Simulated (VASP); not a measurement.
Input of a VASP 6.6.1 run:

Contents of INCAR:

```
SYSTEM = NaI
  PREC = Accurate
  ENCUT = 500
  EDIFF = 1E-6
  ISMEAR = -1
  SIGMA = 0.15
  LREAL = .False.
  LASPH = .True.
  NELM = 120
  ALGO = Normal
  ISIF = 2
  LWAVE = .False.
  LCHARG = .True.
  GGA = PE
  LELF = .True.
  LVHAR = .True.
  NBANDS = 14
  GGA_COMPAT = .False.
```

Contents of KPOINTS:

```
Automatic mesh
0
Gamma
  8 8 8
  0 0 0
```

File POSCAR:

```
NaI
1.0
    0.0000000000      3.2364000000      3.2364000000
    3.2364000000      0.0000000000      3.2364000000
    3.2364000000      3.2364000000      0.0000000000
Na I
1 1
Direct
    0.0000000000      0.0000000000      0.0000000000
    0.5000000000      0.5000000000      0.5000000000
```

Potentials or basis: VASP PAW PBE potentials, release 64 (Na_pv, I).

The run is started by

```console
$ cat potpaw_PBE.64/Na_pv/POTCAR potpaw_PBE.64/I/POTCAR > POTCAR
$ mpirun -np 1 vasp_std > vasp.out
```

Task: What does it give for the band gap on the k mesh?

Result: 3.64 eV.

Task: Predict the pressure.

Result: 0.4 GPa.

Caveat: spin-orbit coupling is left out, which moves the levels of the heavy elements. As with any semilocal functional, this PBE gap is likely too small.

Timing: the PBE single point behind this (2 atoms in its input) took 29 s (wall time) on one MPI rank of Intel Xeon Platinum 8259CL (Skylake/Cascade Lake). The host was shared with other jobs, which can slow a run.
